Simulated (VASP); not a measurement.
Input of a VASP 6.6.1 run:

The input INCAR:

```
SYSTEM = CdS
PREC     = Accurate       ! precision mode
ENCUT    = 400            ! plane-wave cutoff, eV
EDIFF    = 1E-8           ! SCF threshold, eV
ISMEAR   = -1             ! smearing method
SIGMA    = 0.02           ! smearing width, eV
LREAL    = .False.        ! projectors in reciprocal space
LASPH    = .True.         ! aspherical terms in the spheres
NELM     = 120            ! most SCF steps
ALGO     = Normal         ! electronic algorithm
ISIF     = 2              ! what is computed and relaxed
LWAVE    = .False.        ! write WAVECAR
LCHARG   = .False.        ! write CHGCAR
GGA      = PE             ! functional
LEFG     = .True.       
NBANDS   = 16             ! bands
GGA_COMPAT= .False.
```

Contents of KPOINTS:

```
regular mesh
0
Gamma
  7 7 7
  0 0 0
```

The input POSCAR:

```
CdS
1.0
    0.0000000000      2.9429534649      2.9723829996
    2.9429534649      0.0000000000      2.9723829996
    2.9429534649      2.9429534649      0.0000000000
Cd S
1 1
Direct
    0.0000000000      0.0000000000      0.0000000000
    0.7500000000      0.7500000000      0.7500000000
```

Potentials or basis: VASP PAW PBE potentials, release 64 (Cd, S).

Run with:

```bash
$ cat potpaw_PBE.64/Cd/POTCAR potpaw_PBE.64/S/POTCAR > POTCAR
$ mpirun -np 1 vasp_std > vasp.out
```

(1) Predict the band gap on the k mesh.

(2) Estimate the pressure.

## Answers

(1) 1.06 eV.

(2) 0.5 GPa.

Caveat: the cell differs from its parent crystal (zz strain of +1 %); without QUAD_EFG the Cq values of the log hold for a quadrupole moment of 1 mb, not for the nuclei.

The VASP run behind this (2 atoms in its input) took 18 s (wall time) on one MPI rank of Intel Xeon Platinum 8488C (Sapphire Rapids). The host was shared with other jobs.
